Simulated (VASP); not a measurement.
# MoS2 (P6_3/mmc) in VASP: electric field gradients with r2SCAN

Aim: the electric field gradients of MoS2 with r2SCAN.

Everything below comes from runs of VASP 6.6.1. Logs are shortened: lines on timing, memory, paths and dates and some standing lists are left out, and cuts for length are marked.

### Step 1. The cell of the first run

The structure is hexagonal, space group P6_3/mmc (No. 194). The conventional cell has a = 3.169 Å, b = 3.169 Å, c = 12.324 Å, α = 90.00°, β = 90.00°, γ = 120.00°. Within 3.2 Å of Mo (site symmetry -6m2) lie 6 S at 2.41 Å and 6 Mo at 3.17 Å. Within 3.2 Å of S (site symmetry 3m) lie 3 Mo at 2.41 Å and 7 S at 3.12 to 3.17 Å.

### Step 2. Electric field gradients, r2SCAN, collinear spin

Input file POSCAR:

```
MoS2
1.0
    3.1690000000      0.0000000000      0.0000000000
   -1.5845000000      2.7444345046      0.0000000000
    0.0000000000      0.0000000000     12.3240000000
Mo S
2 4
Direct
    0.3333333333      0.6666666667      0.2500000000
    0.6666666667      0.3333333333      0.7500000000
    0.3333333333      0.6666666667      0.6232737302
    0.6666666667      0.3333333333      0.1232737302
    0.3333333333      0.6666666667      0.8767262698
    0.6666666667      0.3333333333      0.3767262698
```

Input file INCAR.step1:

```
SYSTEM = MoS2
ALGO = Normal ; EDIFF = 1E-5
ENCUT = 440 ; GGA = PE
GGA_COMPAT = .False. ; ISMEAR = -1
ISPIN = 2 ; LASPH = .True.
LCHARG = .False. ; LMAXMIX = 4
LREAL = .False. ; LWAVE = .True.
MAGMOM = 2 2 0 0 0 0 ; NBANDS = 39
NELM = 200 ; PREC = Accurate
SIGMA = 0.02
```

Input file INCAR.step2:

```
SYSTEM = MoS2
ALGO = Normal ; EDIFF = 1E-8
ENCUT = 440 ; GGA_COMPAT = .False.
ISIF = 2 ; ISMEAR = -1
ISPIN = 2 ; ISTART = 1
LASPH = .True. ; LCHARG = .False.
LEFG = .True. ; LMAXMIX = 4
LMIXTAU = .True. ; LORBIT = 11
LREAL = .False. ; LWAVE = .False.
MAGMOM = 2 2 0 0 0 0 ; METAGGA = R2SCAN
NBANDS = 39 ; NELM = 200
PREC = Accurate ; SIGMA = 0.02
```

Input file KPOINTS:

```
k-points
0
Gamma
  11 11 3
  0 0 0
```

Potentials or basis: VASP PAW PBE potentials, release 64 (Mo_sv, S).

Run with:

```bash
$ cat potpaw_PBE.64/Mo_sv/POTCAR potpaw_PBE.64/S/POTCAR > POTCAR
$ cp INCAR.step1 INCAR
$ mpirun -np 1 vasp_std > vasp.out
$ cp INCAR.step2 INCAR
$ mpirun -np 1 vasp_std > vasp.out
```

OUTCAR:

```text
SYSTEM = MoS2
   EDIFF = 1E-8
   ENCUT = 440
   ISIF = 2
   ISMEAR = -1
   ISPIN = 2
   ISTART = 1
   LASPH = .True.
   LORBIT = 11
   LREAL = .False.
   METAGGA = R2SCAN
   NELM = 200
   PREC = Accurate

 ion  position               nearest neighbor table
   1  0.333  0.667  0.250-   4 2.41   6 2.41   4 2.41   6 2.41   4 2.41   6 2.41
   2  0.667  0.333  0.750-   3 2.41   5 2.41   3 2.41   5 2.41   3 2.41   5 2.41
   3  0.333  0.667  0.623-   2 2.41   2 2.41   2 2.41
   4  0.667  0.333  0.123-   1 2.41   1 2.41   1 2.41
   5  0.333  0.667  0.877-   2 2.41   2 2.41   2 2.41
   6  0.667  0.333  0.377-   1 2.41   1 2.41   1 2.41

  LATTYP: Found a hexagonal cell.
 ALAT       =     3.1690000000
 C/A-ratio  =     3.8889239508

  Lattice vectors:

 A1 = (   3.1690000000,   0.0000000000,   0.0000000000)
 A2 = (  -1.5845000000,   2.7444345046,   0.0000000000)
 A3 = (   0.0000000000,   0.0000000000,  12.3240000000)

Analysis of symmetry for initial positions (statically):
=====================================================================
 Subroutine PRICEL returns:
 Original cell was already a primitive cell.

 Routine SETGRP: Setting up the symmetry group for a
 hexagonal supercell.

 Subroutine GETGRP returns: Found 24 space group operations
 (whereof 12 operations were pure point group operations)
 out of a pool of 24 trial point group operations.

The static configuration has the point symmetry D_3d.
 The point group associated with its full space group is D_6h.

Analysis of symmetry for dynamics (positions and initial velocities):
=====================================================================
 Subroutine PRICEL returns:
 Original cell was already a primitive cell.

 Routine SETGRP: Setting up the symmetry group for a
 hexagonal supercell.

 Subroutine GETGRP returns: Found 24 space group operations
 (whereof 12 operations were pure point group operations)
 out of a pool of 24 trial point group operations.

The dynamic configuration has the point symmetry D_3d.
 The point group associated with its full space group is D_6h.

Analysis of structural, dynamic, and magnetic symmetry:
=====================================================================
 Subroutine PRICEL returns:
[... 2161 lines left out ...]
  external PRESSURE =      10.3255261 kB  Pullay stress =       0.0000000 kB

 VOLUME and BASIS-vectors are now :
 -----------------------------------------------------------------------------
  energy-cutoff  :      440.00
  volume of cell :      107.18
      direct lattice vectors                 reciprocal lattice vectors
     3.169000000  0.000000000  0.000000000     0.315556958  0.182186895  0.000000000
    -1.584500000  2.744434505  0.000000000     0.000000000  0.364373789  0.000000000
     0.000000000  0.000000000 12.324000000     0.000000000  0.000000000  0.081142486

 POSITION                                       TOTAL-FORCE (eV/Angst)
 -----------------------------------------------------------------------------------
     -0.00000      1.82962      3.08100         0.000000      0.000000      0.000000
      1.58450      0.91481      9.24300        -0.000000     -0.000000      0.000000
     -0.00000      1.82962      7.68123         0.000000     -0.000000      0.171345
      1.58450      0.91481      1.51923        -0.000000      0.000000      0.171345
     -0.00000      1.82962     10.80477        -0.000000     -0.000000     -0.171345
      1.58450      0.91481      4.64277        -0.000000      0.000000     -0.171345
 -----------------------------------------------------------------------------------
    total drift:                               -0.000000      0.000000     -0.000000

  FREE ENERGIE OF THE ION-ELECTRON SYSTEM (eV)
  ---------------------------------------------------
  free  energy   TOTEN  =       -90.0433438862 eV

  energy  without entropy=      -90.0433438861  energy(sigma->0) =      -90.04334389

 Electric field gradients (V/A^2)
---------------------------------------------------------------------
 ion       V_xx      V_yy      V_zz      V_xy      V_xz      V_yz
---------------------------------------------------------------------
   1      39.705    39.704   -79.410    -0.001     0.000    -0.000
   2      39.705    39.704   -79.410    -0.001    -0.000     0.000
   3      26.637    26.637   -53.274     0.000     0.000    -0.000
   4      26.637    26.637   -53.274     0.000    -0.000     0.000
   5      26.637    26.637   -53.274     0.000    -0.000     0.000
   6      26.637    26.637   -53.274     0.000     0.000    -0.000
---------------------------------------------------------------------

 Electric field gradients after diagonalization (V/A^2)
 (convention: |V_zz| > |V_xx| > |V_yy|)
----------------------------------------------------------------------
 ion       V_xx      V_yy      V_zz     asymmetry (V_yy - V_xx)/ V_zz
----------------------------------------------------------------------
   1      39.706    39.704   -79.410       0.000
   2      39.706    39.704   -79.410       0.000
   3      26.637    26.636   -53.274       0.000
   4      26.637    26.636   -53.274       0.000
   5      26.637    26.636   -53.274       0.000
   6      26.637    26.636   -53.274       0.000
----------------------------------------------------------------------

           NMR quadrupolar parameters

 Cq : quadrupolar parameter    Cq=e*Q*V_zz/h
 eta: asymmetry parameters     (V_yy - V_xx)/ V_zz
 Q  : nuclear electric quadrupole moment in mb (millibarn)
----------------------------------------------------------------------
 ion       Cq(MHz)       eta       Q (mb)
----------------------------------------------------------------------
   1      -0.192       0.000       1.000
   2      -0.192       0.000       1.000
   3      -0.129       0.000       1.000
   4      -0.129       0.000       1.000
   5      -0.129       0.000       1.000
   6      -0.129       0.000       1.000
----------------------------------------------------------------------

 total charge

# of ion       s       p       d       tot
------------------------------------------
    1        2.284   6.222   3.910  12.417
    2        2.284   6.222   3.910  12.417
    3        1.356   2.366   0.000   3.722
    4        1.356   2.366   0.000   3.722
    5        1.356   2.366   0.000   3.722
    6        1.356   2.366   0.000   3.722
--------------------------------------------------
tot          9.994  21.907   7.821  39.721

 magnetization (x)

# of ion       s       p       d       tot
------------------------------------------
    1        0.000   0.000  -0.000   0.000
    2        0.000   0.000  -0.000   0.000
    3        0.000  -0.000   0.000  -0.000
    4        0.000  -0.000   0.000  -0.000
    5        0.000  -0.000   0.000  -0.000
    6        0.000  -0.000   0.000  -0.000
--------------------------------------------------
tot          0.000  -0.000  -0.000  -0.000
```

OUTCAR.step1:

```text
SYSTEM = MoS2
   EDIFF = 1E-5
   ENCUT = 440
   GGA = PE
   ISMEAR = -1
   ISPIN = 2
   LASPH = .True.
   LREAL = .False.
   NELM = 200
[... 2228 lines left out ...]
      1.58450      0.91481      1.51923         0.000000     -0.000000      0.011405
     -0.00000      1.82962     10.80477        -0.000000      0.000000     -0.011405
      1.58450      0.91481      4.64277        -0.000000     -0.000000     -0.011405
 -----------------------------------------------------------------------------------
    total drift:                               -0.000000      0.000000     -0.000000

  FREE ENERGIE OF THE ION-ELECTRON SYSTEM (eV)
  ---------------------------------------------------
  free  energy   TOTEN  =       -43.6120619979 eV

  energy  without entropy=      -43.6120619979  energy(sigma->0) =      -43.61206200
```

OSZICAR.step1:

```text
N       E                     dE             d eps       ncg     rms          rms(c)
DAV:   1     0.392173699362E+03    0.39217E+03   -0.26556E+04  5496   0.111E+03
DAV:   2    -0.268907804301E+02   -0.41906E+03   -0.40199E+03  5933   0.317E+02
DAV:   3    -0.452037374255E+02   -0.18313E+02   -0.18016E+02  6084   0.624E+01
DAV:   4    -0.454895945901E+02   -0.28586E+00   -0.28556E+00  6082   0.822E+00
DAV:   5    -0.454946524045E+02   -0.50578E-02   -0.50572E-02  6032   0.108E+00    0.365E+01
DAV:   6    -0.437035237929E+02    0.17911E+01   -0.12379E+01  5407   0.206E+01    0.150E+01
DAV:   7    -0.436463766222E+02    0.57147E-01   -0.44010E+00  5230   0.127E+01    0.100E+01
DAV:   8    -0.435371571844E+02    0.10922E+00   -0.62104E-01  5828   0.453E+00    0.386E+00
DAV:   9    -0.435984091213E+02   -0.61252E-01   -0.14907E-01  5892   0.178E+00    0.132E+00
DAV:  10    -0.436077857826E+02   -0.93767E-02   -0.95717E-03  5950   0.541E-01    0.678E-01
DAV:  11    -0.436116233129E+02   -0.38375E-02   -0.59798E-03  6090   0.385E-01    0.126E-01
DAV:  12    -0.436119626503E+02   -0.33934E-03   -0.43124E-04  6248   0.101E-01    0.983E-02
DAV:  13    -0.436119457472E+02    0.16903E-04   -0.78713E-05  5321   0.357E-02    0.410E-02
DAV:  14    -0.436120506830E+02   -0.10494E-03   -0.80979E-05  5492   0.380E-02    0.180E-02
DAV:  15    -0.436120617656E+02   -0.11083E-04   -0.89797E-06  4295   0.134E-02    0.748E-03
DAV:  16    -0.436120619979E+02   -0.23230E-06   -0.10105E-06  3511   0.453E-03
   1 F= -.43612062E+02 E0= -.43612062E+02  d E =-.343502E-11  mag=     0.0001
```

It took 13 min on 1 thread of Oxide Virtual Turin-like, shared host; peak memory 0.33 GiB.

What came out:

* Free energy: -90.0433 eV
* Pressure: 1.0 GPa
* Largest force: 0.171 eV/Å
* Band gap on the k mesh: 0.99 eV (least direct gap 1.93 eV)
* Net moment: 0.00 μB per cell
* Largest electric field gradient by atom: Mo -79.4; S -53.3 V/Å²
* Valence electrons inside the program's atomic spheres: Mo 12.42; S 3.72

Forces on the atoms (eV/Å):
```
Mo   0.000  0.000  0.000
Mo   0.000  0.000  0.000
S    0.000  0.000  0.171
S    0.000  0.000  0.171
S    0.000  0.000 -0.171
S    0.000  0.000 -0.171
```

Stress tensor (GPa, compression positive):
```
1.33 0.00 0.00
0.00 1.33 0.00
0.00 0.00 0.45
```

Electric field gradients, principal values (V/Å²):
```csv
atom,least,middle,greatest (by size)
1 Mo,39.704,39.706,-79.410
2 Mo,39.704,39.706,-79.410
3 S,26.636,26.637,-53.274
4 S,26.636,26.637,-53.274
5 S,26.636,26.637,-53.274
6 S,26.636,26.637,-53.274
```

Caveat: without QUAD_EFG the Cq values of the log hold for a quadrupole moment of 1 mb, not for the nuclei; the PAW data sets were made with another functional, which shifts forces and pressure a little.
